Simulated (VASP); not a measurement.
Here is a VASP 6.6.1 calculation.

INCAR

```
  PREC = Accurate
  ENCUT = 520
  EDIFF = 1E-6
  ISMEAR = 0
  SIGMA = 0.1
  LREAL = False
  LASPH = True
  NELM = 80
  ALGO = Normal
  ISIF = 2
  LWAVE = False
  LCHARG = False
  LDIPOL = True
  IDIPOL = 3
  DIPOL = 0.5 0.5 0.323
  GGA = PE
  IBRION = 2
  NSW = 36
  EDIFFG = -0.025
  KPAR = 4
```

The input KPOINTS:

```
regular mesh
0
Gamma
  6 6 1
```

File POSCAR:

```
Cu12Cl
1.0
    5.1319544695      0.0000000000      0.0000000000
   -2.5659772347      4.4444029416      0.0000000000
    0.0000000000      0.0000000000     19.6215699677
Cu Cl
12 1
Selective dynamics
Direct
    0.3333333333      0.1666666667      0.2038572860  F F F
    0.3333333333      0.6666666667      0.2038572860  F F F
    0.8333333333      0.1666666667      0.2038572860  F F F
    0.8333333333      0.6666666667      0.2038572860  F F F
    0.1666666667      0.3333333333      0.3088787987  F F F
    0.1666666667      0.8333333333      0.3088787987  F F F
    0.6666666667      0.3333333333      0.3088787987  F F F
    0.6666666667      0.8333333333      0.3088787987  F F F
    0.0000000000      0.0000000000      0.4139103028  F F F
    0.0000000000      0.5000000000      0.4139103028  F F F
    0.5000000000      0.0000000000      0.4139103028  F F F
    0.5000000000      0.5000000000      0.4139103028  F F F
    0.1666666667      0.3333333333      0.4987746573  F F T
```

Potentials or basis: VASP PAW PBE potentials, release 64 (Cu, Cl).

Launch:

```console
$ cat potpaw_PBE.64/Cu/POTCAR potpaw_PBE.64/Cl/POTCAR > POTCAR
$ mpirun -np 4 vasp_std > vasp.out
```

(1) Predict the energy gained by relaxing.

(2) Predict the band gap on the k mesh.

Results:

(1) 14.2 meV/atom.

(2) zero (an odd number of electrons rules out a gap without spin polarisation).

The PBE relaxation behind this (13 atoms in its input) needed 7.6 min on 4 MPI ranks of Intel Xeon 6975P-C (Granite Rapids). The host was shared with other jobs, which can slow a run.
